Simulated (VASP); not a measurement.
# Mg5Te3 (P6/mmm) in VASP: single point with PBE

Aim: the single point of Mg5Te3 with PBE.

Program: VASP 6.6.1. These are calculated values, not measurements. Logs are shortened: lines on timing, memory, paths and dates and some standing lists are left out, and cuts for length are marked.

### Step 1. The cell of the first run

It takes space group P6/mmm (No. 191, hexagonal). Conventional cell: a = 6.511 Å, b = 6.511 Å, c = 6.141 Å, α = 90.00°, β = 90.00°, γ = 120.00°. Mg (site symmetry 6/mmm) has 2 Mg at 3.07 Å and 6 Te at 3.26 Å within 4.0 Å. Mg (site symmetry mmm) has 2 Te at 3.07 Å and 6 Mg at 3.26 Å within 4.0 Å. Within 4.0 Å of Mg (site symmetry 6/mmm) lie 8 Mg at 3.07 to 3.26 Å. Within 4.0 Å of Te (site symmetry mmm) lie 4 Mg at 3.07 to 3.26 Å and 4 Te at 3.26 Å.

The cell was generated, and may not be a known phase.

### Step 2. Single point, PBE

The input, INCAR:

```
ALGO = Normal
EDIFF = 1E-6
ENCUT = 600
GGA = PE
GGA_COMPAT = F
ISIF = 2
ISMEAR = 0
LASPH = T
LCHARG = F
LREAL = F
LWAVE = F
NBANDS = 24
NELM = 120
PREC = Accurate
SIGMA = 0.2
```

The input, KPOINTS:

```
k-points
0
Gamma
  3 3 3
```

The input, POSCAR:

```
Mg5Te3
1.0
    6.5114279832      0.0000000000      0.0000000000
   -3.2557139916      5.6390620484      0.0000000000
    0.0000000000      0.0000000000      6.1406679177
Mg Te
5 3
Direct
    0.0000000000      0.0000000000      0.5000000000
    0.5000000000      0.0000000000      0.0000000000
    0.0000000000      0.5000000000      0.0000000000
    0.5000000000      0.5000000000      0.0000000000
    0.0000000000      0.0000000000      0.0000000000
    0.5000000000      0.0000000000      0.5000000000
    0.0000000000      0.5000000000      0.5000000000
    0.5000000000      0.5000000000      0.5000000000
```

Potentials or basis: VASP PAW PBE potentials, release 64 (Mg, Te).

Launch:

```
> cat potpaw_PBE.64/Mg/POTCAR potpaw_PBE.64/Te/POTCAR > POTCAR
> mpirun -np 1 vasp_std > vasp.out
```

OUTCAR:

```text
EDIFF = 1E-6
   ENCUT = 600
   GGA = PE
   ISIF = 2
   ISMEAR = 0
   LASPH = T
   LREAL = F
   NELM = 120
   PREC = Accurate

 ion  position               nearest neighbor table
   1  0.000  0.000  0.500-   5 3.07   5 3.07   6 3.26   6 3.26   7 3.26   7 3.26   8 3.26   8 3.26

   2  0.500  0.000  0.000-   6 3.07   6 3.07   5 3.26   5 3.26   3 3.26   4 3.26   4 3.26   3 3.26

   3  0.000  0.500  0.000-   7 3.07   7 3.07   4 3.26   4 3.26   5 3.26   5 3.26   2 3.26   2 3.26

   4  0.500  0.500  0.000-   8 3.07   8 3.07   3 3.26   3 3.26   5 3.26   2 3.26   2 3.26   5 3.26

   5  0.000  0.000  0.000-   1 3.07   1 3.07   2 3.26   2 3.26   3 3.26   3 3.26   4 3.26   4 3.26

   6  0.500  0.000  0.500-   2 3.07   2 3.07   1 3.26   1 3.26   7 3.26   8 3.26   8 3.26   7 3.26

   7  0.000  0.500  0.500-   3 3.07   3 3.07   8 3.26   8 3.26   6 3.26   1 3.26   1 3.26   6 3.26

   8  0.500  0.500  0.500-   4 3.07   4 3.07   7 3.26   7 3.26   6 3.26   6 3.26   1 3.26   1 3.26

  LATTYP: Found a hexagonal cell.
 ALAT       =     6.5114279832
 C/A-ratio  =     0.9430600989

  Lattice vectors:

 A1 = (   6.5114279832,   0.0000000000,   0.0000000000)
 A2 = (  -3.2557139916,   5.6390620484,   0.0000000000)
 A3 = (   0.0000000000,   0.0000000000,   6.1406679177)

Analysis of symmetry for initial positions (statically):
=====================================================================
 Subroutine PRICEL returns:
 Original cell was already a primitive cell.

 Routine SETGRP: Setting up the symmetry group for a
 hexagonal supercell.

 Subroutine GETGRP returns: Found 24 space group operations
 (whereof 24 operations were pure point group operations)
 out of a pool of 24 trial point group operations.

The static configuration has the point symmetry D_6h.

Analysis of symmetry for dynamics (positions and initial velocities):
=====================================================================
 Subroutine PRICEL returns:
 Original cell was already a primitive cell.

 Routine SETGRP: Setting up the symmetry group for a
 hexagonal supercell.

 Subroutine GETGRP returns: Found 24 space group operations
 (whereof 24 operations were pure point group operations)
 out of a pool of 24 trial point group operations.

The dynamic configuration has the point symmetry D_6h.

 Subroutine INISYM returns: Found 24 space group operations
 (whereof 24 operations are pure point group operations),
 and found     1 'primitive' translations

----------------------------------------------------------------------------------------

                                     Primitive cell

  volume of cell :     225.4752

  direct lattice vectors                    reciprocal lattice vectors
     6.511427983  0.000000000  0.000000000     0.153576144  0.088667228  0.000000000
    -3.255713992  5.639062048  0.000000000     0.000000000  0.177334456  0.000000000
     0.000000000  0.000000000  6.140667918     0.000000000  0.000000000  0.162848735

  length of vectors
     6.511427983  6.511427983  6.140667918     0.177334456  0.177334456  0.162848735

  position of ions in fractional coordinates (direct lattice)
     0.000000000  0.000000000  0.500000000
     0.500000000  0.000000000  0.000000000
     0.000000000  0.500000000  0.000000000
     0.500000000  0.500000000  0.000000000
     0.000000000  0.000000000  0.000000000
     0.500000000  0.000000000  0.500000000
     0.000000000  0.500000000  0.500000000
     0.500000000  0.500000000  0.500000000

  ion indices of the primitive-cell ions
   primitive index   ion index
                 1           1
                 2           2
                 3           3
                 4           4
                 5           5
                 6           6
                 7           7
                 8           8

----------------------------------------------------------------------------------------

 KPOINTS: k-points

Automatic generation of k-mesh.
 Grid dimensions read from file:
 generate k-points for:    3    3    3

 Generating k-lattice:

  Cartesian coordinates                     Fractional coordinates (reciprocal lattice)
     0.051192048  0.029555743  0.000000000     0.333333333 -0.000000000  0.000000000
     0.000000000  0.059111485  0.000000000     0.000000000  0.333333333  0.000000000
     0.000000000  0.000000000  0.054282912     0.000000000  0.000000000  0.333333333

  Length of vectors
     0.059111485  0.059111485  0.054282912

  Shift w.r.t. Gamma in fractional coordinates (k-lattice)
     0.000000000  0.000000000  0.000000000

 Subroutine IBZKPT returns following result:
 ===========================================

 Found      6 irreducible k-points:

 Following reciprocal coordinates:
            Coordinates               Weight
  0.000000  0.000000  0.000000      1.000000
  0.333333  0.000000  0.000000      6.000000
  0.333333  0.333333  0.000000      2.000000
  0.000000  0.000000  0.333333      2.000000
  0.333333  0.000000  0.333333     12.000000
  0.333333  0.333333  0.333333      4.000000
   k-points           NKPTS =      6   k-points in BZ     NKDIM =      6   number of bands    NBANDS=     24
   number of dos      NEDOS =    301   number of ions     NIONS =      8
   total plane-waves  NPLWV = 145800
   dimension x,y,z NGX =    54 NGY =   54 NGZ =   50
   dimension x,y,z NGXF=   108 NGYF=  108 NGZF=  100
   ions per type =               5   3
   NGX,Y,Z   is equivalent  to a cutoff of  13.79, 13.79, 13.54 a.u.
   NGXF,Y,Z  is equivalent  to a cutoff of  27.57, 27.57, 27.07 a.u.
 SYSTEM =  unknown system
   PREC   = accura    normal or accurate (medium, high low for compatibility)
   ISTART =      0    job   : 0-new  1-cont  2-samecut
   ICHARG =      2    charge: 1-file 2-atom 10-const
   ISPIN  =      1    spin polarized calculation?
   LNONCOLLINEAR =      F non collinear calculations
   LSORBIT =      F    spin-orbit coupling
   LASPH  =      T    aspherical Exc in radial PAW
   ENCUT  =  600.0 eV  44.10 Ry    6.64 a.u.  13.00 13.00 12.26*2*pi/ulx,y,z
   NELM   =    120;   NELMIN=  2; NELMDL= -5     # of ELM steps
   EDIFF  = 0.1E-05   stopping-criterion for ELM
   LREAL  =      F    real-space projection
   EDIFFG = 0.1E-04   stopping-criterion for IOM
   NSW    =      0    number of steps for IOM
   IBRION =     -1    ionic relax: 0-MD 1-quasi-New 2-CG
   NFREE  =      0    steps in history (QN), initial steepest desc. (CG)
   ISIF   =      2    stress and relaxation
   ISYM   =      2    0-nonsym 1-usesym 2-fastsym
   POTIM  = 0.5000    time-step for ionic-motion
   TEBEG  =    0.0;   TEEND  =   0.0 temperature during run
   PSTRESS=    0.0 pullay stress
   NELECT =      28.0000    total number of electrons
   NUPDOWN=      -1.0000    fix difference up-down
   EMIN   =  10.00;   EMAX   =-10.00  energy-range for DOS
   EFERMI =   0.00;   METHOD = LEGACY
   ISMEAR =     0;   SIGMA  =   0.20  broadening in eV -4-tet -1-fermi 0-gaus
   EFERMI_NEDOS =   21; number of points for ismear=-14 and -15
   IALGO  =     38    algorithm
   IMIX   =      4    mixing-type and parameters
     AMIX     =   0.40;   BMIX     =  1.00
     AMIX_MAG =   1.60;   BMIX_MAG =  1.00
  volume/ion in A,a.u.               =      28.18       190.20
  Fermi-wavevector in a.u.,A,eV,Ry     =   0.816760  1.543453  9.076410  0.667097
  Thomas-Fermi vector in A             =   1.927086
   LORBIT       =      0    0 simple, 1 ext, 2 COOP (PROOUT), +10 PAW based schemes
   GGA     = PE    functional components
   LHFCALC =     F    Hartree Fock is set to
   AEXX    =    0.0000 exact exchange contribution
   IVDW    =     0    specifies the selected vdW correction
   LEPSILON=     F    determine dielectric tensor
   LRPA    =     F    only Hartree local field effects (RPA)
 non-spin polarized calculation
 Gauss-broadening in eV      SIGMA  =   0.20
  energy-cutoff  :      600.00
  volume of cell :      225.48
 maximum number of plane-waves:      7563
 NGX is ok and might be reduce to    54

 number of electron      28.0000001 magnetization

 Free energy of the ion-electron system (eV)
  ---------------------------------------------------
  ext. energy  EPLUGINS =         0.00000000
  ---------------------------------------------------
  free energy    TOTEN  =       -16.57284212 eV

  energy without entropy =      -16.48149691  energy(sigma->0) =      -16.52716951

 E-fermi :   3.9262     XC(G=0):  -8.6449

 val. band max:        3.7025270064   @ k =   0.0000   0.0000   0.3333
 cond. band min:       3.9266732925   @ k =   0.3333   0.0000   0.3333
 fundamental gap:      0.2241462862
 Fermi energy:         3.9261865018

 k-point     1 :       0.0000    0.0000    0.0000
  band No.  band energies     occupation
      1      -8.5775      2.00000
      2      -6.1897      2.00000
      3      -6.1897      2.00000
      4      -1.5158      2.00000
      5      -0.4126      2.00000
      6      -0.3932      2.00000
[... 16 lines left out ...]
     23       6.8091      0.00000
     24       6.8091      0.00000

 k-point     2 :       0.3333    0.0000    0.0000
  band No.  band energies     occupation
      1      -8.2186      2.00000
      2      -6.9696      2.00000
      3      -6.2603      2.00000
      4      -1.1675      2.00000
      5      -0.0696      2.00000
      6       0.0281      2.00000
[... 16 lines left out ...]
     23       7.7582      0.00000
     24       8.2620      0.00000

 k-point     3 :       0.3333    0.3333    0.0000
  band No.  band energies     occupation
      1      -7.6552      2.00000
      2      -7.6552      2.00000
      3      -6.3685      2.00000
      4      -0.7374      2.00000
      5       0.5475      2.00000
      6       0.5475      2.00000
[... 16 lines left out ...]
     23       8.2880      0.00000
     24       8.2880      0.00000

 k-point     4 :       0.0000    0.0000    0.3333
  band No.  band energies     occupation
      1      -8.5512      2.00000
      2      -6.1717      2.00000
      3      -6.1717      2.00000
      4      -1.7301      2.00000
      5      -1.4710      2.00000
      6      -0.3158      2.00000
[... 16 lines left out ...]
     23       8.5882      0.00000
     24       8.6052      0.00000

 k-point     5 :       0.3333    0.0000    0.3333
  band No.  band energies     occupation
      1      -8.1937      2.00000
      2      -6.9477      2.00000
      3      -6.2413      2.00000
      4      -1.2726      2.00000
      5      -0.9749      2.00000
      6       0.0797      2.00000
[... 16 lines left out ...]
     23       7.8445      0.00000
     24       8.3321      0.00000

 k-point     6 :       0.3333    0.3333    0.3333
  band No.  band energies     occupation
      1      -7.6323      2.00000
      2      -7.6323      2.00000
      3      -6.3460      2.00000
      4      -0.5027      2.00000
      5      -0.4384      2.00000
      6      -0.4384      2.00000
[... 16 lines left out ...]
     23       7.6809      0.00000
     24       8.8793      0.00000

------------------------ aborting loop because EDIFF is reached ----------------------------------------

  FORCE on cell =-STRESS in cart. coord.  units (eV):
  Direction    XX          YY          ZZ          XY          YZ          ZX
  --------------------------------------------------------------------------------------
  -------------------------------------------------------------------------------------
  Total        0.3513868      0.3513868      0.7223234      0.0000000     -0.0000000      0.0000000
  in kB        2.4968782      2.4968782      5.1326724      0.0000000     -0.0000000      0.0000000
  external PRESSURE =       3.3754762 kB  Pullay stress =       0.0000000 kB

 VOLUME and BASIS-vectors are now :
 -----------------------------------------------------------------------------
  energy-cutoff  :      600.00
  volume of cell :      225.48
      direct lattice vectors                 reciprocal lattice vectors
     6.511427983  0.000000000  0.000000000     0.153576144  0.088667228  0.000000000
    -3.255713992  5.639062048  0.000000000     0.000000000  0.177334456  0.000000000
     0.000000000  0.000000000  6.140667918     0.000000000  0.000000000  0.162848735

 POSITION                                       TOTAL-FORCE (eV/Angst)
 -----------------------------------------------------------------------------------
      0.00000      0.00000      3.07033         0.000000      0.000000      0.000000
      3.25571      0.00000      0.00000        -0.000000      0.000000      0.000000
     -1.62786      2.81953      0.00000         0.000000      0.000000      0.000000
      1.62786      2.81953      0.00000        -0.000000      0.000000      0.000000
      0.00000      0.00000      0.00000        -0.000000      0.000000      0.000000
      3.25571      0.00000      3.07033        -0.000000      0.000000      0.000000
     -1.62786      2.81953      3.07033         0.000000      0.000000      0.000000
      1.62786      2.81953      3.07033        -0.000000      0.000000      0.000000
 -----------------------------------------------------------------------------------
    total drift:                                0.000000      0.000000      0.000000

  FREE ENERGIE OF THE ION-ELECTRON SYSTEM (eV)
  ---------------------------------------------------
  free  energy   TOTEN  =       -16.5728421161 eV

  energy  without entropy=      -16.4814969122  energy(sigma->0) =      -16.52716951
```

Run time: 93 s. Hardware: 1 thread of Intel Xeon 8481C, shared host; peak memory 0.36 GiB.

What came out:

| Property | Result |
| --- | --- |
| Free energy | -16.5728 eV |
| Pressure | 0.3 GPa |
| Band gap on the k mesh | zero (bands 14 and 15 overlap by 0.63 eV) |

Stress tensor (GPa, compression positive):
```
0.25 0.00 0.00
0.00 0.25 0.00
0.00 0.00 0.51
```

Caveat: the k points lie up to 0.37 Å⁻¹ apart, too coarse for converged energies and pressures of a metal; semilocal functionals underestimate gaps, and a narrow one can read as zero; spin-orbit coupling is left out, which moves the levels of the heavy elements.

The gap in the log of VASP goes by the Fermi energy; the results here count the filled bands.